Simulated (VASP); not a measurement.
MgI2: single point with PBE+D3(BJ)

MgI2, a sheet with vacuum:

```xyz
3
Lattice="4.1314 0.0000 0.0000 -2.0657 3.5779 0.0000 0.0000 0.0000 30.6000" Properties=species:S:1:pos:R:3 pbc="T T T"
I     0.0000    2.3853    7.0180
I     2.0657    1.1926   10.3820
Mg    0.0000    0.0000    8.7000
```

```json
{
  "Program": "VASP 6.6.1",
  "Task": "single point",
  "Functional": "PBE",
  "Dispersion": "D3(BJ)",
  "Potentials or basis": "VASP PAW PBE potentials, release 64 (I, Mg)",
  "Cutoff": "520 eV",
  "k mesh": "12 × 12 × 1",
  "Occupations": "gaussian, width 0.03 eV",
  "Spin": "no spin polarisation",
  "Dipole correction": "yes",
  "Further INCAR settings": "ALGO = Normal; EDIFF = 1e-06; NBANDS = 15; NELMDL = -8"
}
```

* Largest force: 0.010 eV/Å
* Band gap on the k mesh: 3.62 eV (least direct gap 4.07 eV)
* Dispersion energy per atom: -0.235 eV

Forces on the atoms (eV/Å):
```
I    0.000  0.000  0.010
I    0.000  0.000 -0.010
Mg   0.000  0.000  0.000
```

Levels at points of the mesh, in eV from the valence-band top:
| k point | band 6 | band 7 | band 8 | band 9 | band 10 | band 11 |
| --- | --- | --- | --- | --- | --- | --- |
| (0.00, 0.00, 0.00) | -0.27 | 0.00 | 0.00 | 4.07 | 4.94 | 5.94 |
| (0.50, 0.00, 0.00) | -1.18 | -0.76 | -0.48 | 3.62 | 5.44 | 5.60 |

Wall time 3 min on 1 thread of AMD EPYC 7R13 Processor (Zen 3), with other jobs on the host, peak memory 0.56 GiB.

Caveat: spin-orbit coupling is left out, which moves the levels of the heavy elements.
